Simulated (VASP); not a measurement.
# AlCo (r.s) in VASP: single point with r2SCAN

Aim: the single point of AlCo (r.s) with r2SCAN.

Everything below comes from runs of VASP 6.6.1. Logs are shortened: lines on timing, memory, paths and dates and some standing lists are left out, and cuts for length are marked.

## 1. The cell of the first run

The cell holds a slab with vacuum, 8 atoms: a = 2.822 Å, b = 3.991 Å, c = 19.987 Å, α = 90.00°, β = 90.00°, γ = 90.00°.

## 2. Single point, r2SCAN

The input, POSCAR:

```
AlCo
1.0
    2.8221218486      0.0000000000      0.0000000000
    0.0000000000      3.9910829470      0.0000000000
    0.0000000000      0.0000000000     19.9866011030
Co Al
4 4
Direct
    0.0000000000      0.0000000000      0.3541060459
    0.0000000000      0.5000000000      0.4509010782
    0.0000000000      0.0000000000      0.5490989906
    0.0000000000      0.5000000000      0.6458938760
    0.5000000000      0.5000000000      0.3462320740
    0.5000000000      0.0000000000      0.4498122205
    0.5000000000      0.5000000000      0.5501877829
    0.5000000000      0.0000000000      0.6537679318
```

The input, INCAR.step1:

```
PREC = Accurate
ENCUT = 520
ISMEAR = 1
SIGMA = 0.1
LREAL = F
LASPH = T
NELM = 100
LDIPOL = T
IDIPOL = 3
DIPOL = 0.5 0.5 0.500
NBANDS = 34
GGA = PE
ALGO = Normal
EDIFF = 1E-4
LWAVE = T
LCHARG = F
```

The input, INCAR.step2:

```
PREC = Accurate
ENCUT = 520
EDIFF = 1E-6
ISMEAR = 1
SIGMA = 0.1
LREAL = F
LASPH = T
NELM = 100
ALGO = Normal
ISIF = 2
LWAVE = F
LCHARG = F
LDIPOL = T
IDIPOL = 3
DIPOL = 0.5 0.5 0.500
METAGGA = R2SCAN
LMIXTAU = T
NBANDS = 34
ISTART = 1
```

The input, KPOINTS:

```
regular mesh
0
Gamma
  14 10 1
```

Potentials or basis: VASP PAW PBE potentials, release 64 (Co, Al).

Started as:

```bash
$ cat potpaw_PBE.64/Co/POTCAR potpaw_PBE.64/Al/POTCAR > POTCAR
$ cp INCAR.step1 INCAR
$ mpirun -np 1 vasp_std > vasp.out
$ cp INCAR.step2 INCAR
$ mpirun -np 1 vasp_std > vasp.out
```

OUTCAR:

```text
PREC = Accurate
   ENCUT = 520
   EDIFF = 1E-6
   ISMEAR = 1
   LREAL = F
   LASPH = T
   NELM = 100
   ISIF = 2
   METAGGA = R2SCAN
   ISTART = 1

 ion  position               nearest neighbor table
   1  0.000  0.000  0.354-   6 2.38   6 2.38   5 2.45   5 2.45   5 2.45   5 2.45   2 2.78   2 2.78

   2  0.000  0.500  0.451-   7 2.43   7 2.43   6 2.44   6 2.44   6 2.44   6 2.44   5 2.52   5 2.52
                             1 2.78   1 2.78   3 2.80   3 2.80
   3  0.000  0.000  0.549-   6 2.43   6 2.43   7 2.44   7 2.44   7 2.44   7 2.44   8 2.52   8 2.52
                             4 2.78   4 2.78   2 2.80   2 2.80
   4  0.000  0.500  0.646-   7 2.38   7 2.38   8 2.45   8 2.45   8 2.45   8 2.45   3 2.78   3 2.78

   5  0.500  0.500  0.346-   1 2.45   1 2.45   1 2.45   1 2.45   2 2.52   2 2.52   6 2.88   6 2.88

   6  0.500  0.000  0.450-   1 2.38   1 2.38   3 2.43   3 2.43   2 2.44   2 2.44   2 2.44   2 2.44
                             7 2.83   7 2.83   5 2.88   5 2.88
   7  0.500  0.500  0.550-   4 2.38   4 2.38   2 2.43   2 2.43   3 2.44   3 2.44   3 2.44   3 2.44
                             6 2.83   6 2.83   8 2.88   8 2.88
   8  0.500  0.000  0.654-   4 2.45   4 2.45   4 2.45   4 2.45   3 2.52   3 2.52   7 2.88   7 2.88

  LATTYP: Found a simple orthorhombic cell.
 ALAT       =     2.8221218486
 B/A-ratio  =     1.4142135461
 C/A-ratio  =     7.0821184113

  Lattice vectors:

 A1 = (   2.8221218486,   0.0000000000,   0.0000000000)
 A2 = (   0.0000000000,   3.9910829470,   0.0000000000)
 A3 = (   0.0000000000,   0.0000000000,  19.9866011030)

Analysis of symmetry for initial positions (statically):
=====================================================================
 Subroutine PRICEL returns:
 Original cell was already a primitive cell.

 Routine SETGRP: Setting up the symmetry group for a
 simple orthorhombic supercell.

 Subroutine GETGRP returns: Found  8 space group operations
 (whereof  4 operations were pure point group operations)
 out of a pool of  8 trial point group operations.

The static configuration has the point symmetry C_2v.
 The point group associated with its full space group is D_2h.

Analysis of symmetry for dynamics (positions and initial velocities):
=====================================================================
 Subroutine PRICEL returns:
 Original cell was already a primitive cell.

 Routine SETGRP: Setting up the symmetry group for a
 simple orthorhombic supercell.

 Subroutine GETGRP returns: Found  8 space group operations
 (whereof  4 operations were pure point group operations)
 out of a pool of  8 trial point group operations.

The dynamic configuration has the point symmetry C_2v.
 The point group associated with its full space group is D_2h.

 Subroutine INISYM returns: Found  8 space group operations
 (whereof  4 operations are pure point group operations),
 and found     1 'primitive' translations

----------------------------------------------------------------------------------------

                                     Primitive cell

  volume of cell :     225.1155

  direct lattice vectors                    reciprocal lattice vectors
     2.822121849  0.000000000  0.000000000     0.354343311  0.000000000  0.000000000
     0.000000000  3.991082947  0.000000000     0.000000000  0.250558561  0.000000000
     0.000000000  0.000000000 19.986601103     0.000000000  0.000000000  0.050033520

  length of vectors
     2.822121849  3.991082947 19.986601103     0.354343311  0.250558561  0.050033520

  position of ions in fractional coordinates (direct lattice)
     0.000000000  0.000000000  0.354106046
     0.000000000  0.500000000  0.450901078
     0.000000000  0.000000000  0.549098991
     0.000000000  0.500000000  0.645893876
     0.500000000  0.500000000  0.346232074
     0.500000000  0.000000000  0.449812221
     0.500000000  0.500000000  0.550187783
     0.500000000  0.000000000  0.653767932

  ion indices of the primitive-cell ions
   primitive index   ion index
                 1           1
                 2           2
                 3           3
                 4           4
                 5           5
                 6           6
                 7           7
                 8           8

----------------------------------------------------------------------------------------

 KPOINTS: regular mesh

Automatic generation of k-mesh.
 Grid dimensions read from file:
 generate k-points for:   14   10    1

 Generating k-lattice:

  Cartesian coordinates                     Fractional coordinates (reciprocal lattice)
     0.025310237  0.000000000  0.000000000     0.071428571  0.000000000  0.000000000
     0.000000000  0.025055856  0.000000000     0.000000000  0.100000000  0.000000000
     0.000000000  0.000000000  0.050033520     0.000000000  0.000000000  1.000000000

  Length of vectors
     0.025310237  0.025055856  0.050033520

  Shift w.r.t. Gamma in fractional coordinates (k-lattice)
     0.000000000  0.000000000  0.000000000

 Subroutine IBZKPT returns following result:
 ===========================================

 Found     48 irreducible k-points:

 Following reciprocal coordinates:
            Coordinates               Weight
  0.000000  0.000000  0.000000      1.000000
  0.071429  0.000000  0.000000      2.000000
  0.142857  0.000000  0.000000      2.000000
  0.214286  0.000000  0.000000      2.000000
  0.285714  0.000000  0.000000      2.000000
  0.357143  0.000000  0.000000      2.000000
[... 16 lines left out ...]
  0.428571  0.200000  0.000000      4.000000
  0.500000  0.200000  0.000000      2.000000
 [... further k-points ...]
   k-points           NKPTS =     48   k-points in BZ     NKDIM =     48   number of bands    NBANDS=     34
   number of dos      NEDOS =    301   number of ions     NIONS =      8
   total plane-waves  NPLWV = 108000
   dimension x,y,z NGX =    24 NGY =   30 NGZ =  150
   dimension x,y,z NGXF=    48 NGYF=   60 NGZF=  300
   ions per type =               4   4
   NGX,Y,Z   is equivalent  to a cutoff of  14.14, 12.50, 12.48 a.u.
   NGXF,Y,Z  is equivalent  to a cutoff of  28.28, 24.99, 24.95 a.u.
 SYSTEM =  unknown system
   PREC   = accura    normal or accurate (medium, high low for compatibility)
   ISTART =      1    job   : 0-new  1-cont  2-samecut
   ICHARG =      0    charge: 1-file 2-atom 10-const
   ISPIN  =      1    spin polarized calculation?
   LNONCOLLINEAR =      F non collinear calculations
   LSORBIT =      F    spin-orbit coupling
   LASPH  =      T    aspherical Exc in radial PAW
   ENCUT  =  520.0 eV  38.22 Ry    6.18 a.u.   5.25  7.42 37.16*2*pi/ulx,y,z
   NELM   =    100;   NELMIN=  2; NELMDL=  0     # of ELM steps
   EDIFF  = 0.1E-05   stopping-criterion for ELM
   LREAL  =      F    real-space projection
   EDIFFG = 0.1E-04   stopping-criterion for IOM
   NSW    =      0    number of steps for IOM
   IBRION =     -1    ionic relax: 0-MD 1-quasi-New 2-CG
   NFREE  =      0    steps in history (QN), initial steepest desc. (CG)
   ISIF   =      2    stress and relaxation
   ISYM   =      2    0-nonsym 1-usesym 2-fastsym
   POTIM  = 0.5000    time-step for ionic-motion
   TEBEG  =    0.0;   TEEND  =   0.0 temperature during run
   PSTRESS=    0.0 pullay stress
   NELECT =      48.0000    total number of electrons
   NUPDOWN=      -1.0000    fix difference up-down
   EMIN   =  10.00;   EMAX   =-10.00  energy-range for DOS
   EFERMI =   0.00;   METHOD = LEGACY
   ISMEAR =     1;   SIGMA  =   0.10  broadening in eV -4-tet -1-fermi 0-gaus
   EFERMI_NEDOS =   21; number of points for ismear=-14 and -15
   IALGO  =     38    algorithm
   IMIX   =      4    mixing-type and parameters
     AMIX     =   0.40;   BMIX     =  1.00
     AMIX_MAG =   1.60;   BMIX_MAG =  1.00
  volume/ion in A,a.u.               =      28.14       189.89
  Fermi-wavevector in a.u.,A,eV,Ry     =   0.978033  1.848214 13.014628  0.956548
  Thomas-Fermi vector in A             =   2.108777
   LORBIT       =      0    0 simple, 1 ext, 2 COOP (PROOUT), +10 PAW based schemes
   METAGGA = R2SCAN    functional components
   LHFCALC =     F    Hartree Fock is set to
   AEXX    =    0.0000 exact exchange contribution
   IVDW    =     0    specifies the selected vdW correction
   LEPSILON=     F    determine dielectric tensor
   LRPA    =     F    only Hartree local field effects (RPA)
 non-spin polarized calculation
 Methfessel and Paxton  Order N= 1 SIGMA  =   0.10
  energy-cutoff  :      520.00
  volume of cell :      225.12
 maximum number of plane-waves:      6102
 NGX is ok and might be reduce to    24
   NGX = 11   NGY = 15   NGZ = 75

 number of electron      47.9999972 magnetization

 dipolmoment           0.000000      0.000000      0.000000 electrons x Angstroem

 Free energy of the ion-electron system (eV)
  ---------------------------------------------------
  ext. energy  EPLUGINS =         0.00000000
  ---------------------------------------------------
  free energy    TOTEN  =       -80.84475307 eV

  energy without entropy =      -80.84384659  energy(sigma->0) =      -80.84445091

 E-fermi :   1.3313     XC(G=0):  -6.3187

 val. band max:        1.3296023922   @ k =   0.5000   0.1000   0.0000
 cond. band min:       1.3419828082   @ k =   0.0714   0.4000   0.0000
 fundamental gap:      0.0123804160
 Fermi energy:         1.3313384821

 k-point     1 :       0.0000    0.0000    0.0000
  band No.  band energies     occupation
      1      -9.6358      2.00000
      2      -8.1116      2.00000
      3      -6.0764      2.00000
      4      -4.2373      2.00000
      5      -1.9535      2.00000
      6      -1.6763      2.00000
[... 26 lines left out ...]
     33       6.5228      0.00000
     34       6.7514      0.00000
[... 820 lines left out ...]
      4      -3.2206      2.00000
      5      -3.1508      2.00000
      6      -2.7533      2.00000
[... 26 lines left out ...]
     33       5.6973      0.00000
     34       6.9650      0.00000

 [... further k-points ...]

------------------------ aborting loop because EDIFF is reached ----------------------------------------

 vacuum level on the upper side and lower side of the slab       (xc-potential included)        -0.017        -0.017

  FORCE on cell =-STRESS in cart. coord.  units (eV):
  Direction    XX          YY          ZZ          XY          YZ          ZX
  --------------------------------------------------------------------------------------
  -------------------------------------------------------------------------------------
  Total       -5.3018564     -3.4521543      0.0346169      0.0000000      0.0000000      0.0000000
  in kB      -37.7340209    -24.5694433      0.2463733      0.0000000      0.0000000      0.0000000
  external PRESSURE =     -20.6856970 kB  Pullay stress =       0.0000000 kB

 VOLUME and BASIS-vectors are now :
 -----------------------------------------------------------------------------
  energy-cutoff  :      520.00
  volume of cell :      225.12
      direct lattice vectors                 reciprocal lattice vectors
     2.822121849  0.000000000  0.000000000     0.354343311  0.000000000  0.000000000
     0.000000000  3.991082947  0.000000000     0.000000000  0.250558561  0.000000000
     0.000000000  0.000000000 19.986601103     0.000000000  0.000000000  0.050033520

 POSITION                                       TOTAL-FORCE (eV/Angst)
 -----------------------------------------------------------------------------------
      0.00000      0.00000      7.07738         0.000000      0.000000     -0.023458
      0.00000      1.99554      9.01198         0.000000      0.000000     -0.007400
      0.00000      0.00000     10.97462         0.000000      0.000000      0.007400
      0.00000      1.99554     12.90922         0.000000      0.000000      0.023458
      1.41106      1.99554      6.92000         0.000000      0.000000      0.017510
      1.41106      0.00000      8.99022         0.000000      0.000000      0.014129
      1.41106      1.99554     10.99638         0.000000      0.000000     -0.014129
      1.41106      0.00000     13.06660         0.000000      0.000000     -0.017510
 -----------------------------------------------------------------------------------
    total drift:                                0.000000      0.000000     -0.000002

  FREE ENERGIE OF THE ION-ELECTRON SYSTEM (eV)
  ---------------------------------------------------
  free  energy   TOTEN  =       -80.8447530750 eV

  energy  without entropy=      -80.8438465871  energy(sigma->0) =      -80.84445091

 vacuum level on the upper side and lower side of the slab         6.289         6.289
```

It took 36 min on 1 thread of Intel Xeon Platinum 8259CL at 2.50GHz (Skylake/Cascade Lake), shared host; peak memory 0.53 GiB.

Results:

```yaml
Free_energy: -80.8448 eV
Largest_force: 0.023 eV/Å
Band_gap_on_the_k_mesh: zero (band 24 reaches 2.16 eV, above the bottom of band 25 at 0.88 eV)
```

Forces on the atoms (eV/Å):
```
Co   0.000  0.000 -0.023
Co   0.000  0.000 -0.007
Co   0.000  0.000  0.007
Co   0.000  0.000  0.023
Al   0.000  0.000  0.018
Al   0.000  0.000  0.014
Al   0.000  0.000 -0.014
Al   0.000  0.000 -0.018
```

Levels at points of the mesh, in eV from the Fermi level:
| k point | band 22 | band 23 | band 24 | band 25 | band 26 | band 27 |
| --- | --- | --- | --- | --- | --- | --- |
| (0.00, 0.00, 0.00) | -0.65 | -0.61 | -0.55 | -0.45 | -0.36 | 1.22 |
| (0.50, 0.00, 0.00) | 0.07 | 0.15 | 0.69 | 0.87 | 1.12 | 1.68 |
| (0.00, 0.50, 0.00) | -0.67 | -0.49 | -0.49 | -0.05 | -0.05 | 1.33 |
| (0.50, 0.50, 0.00) | -0.85 | -0.42 | -0.42 | 0.29 | 0.29 | 0.67 |

Caveat: the PAW data sets were made with another functional, which shifts forces and pressure a little. Spin polarisation is off, so any magnetic state and its effect on volume and gap are missing.
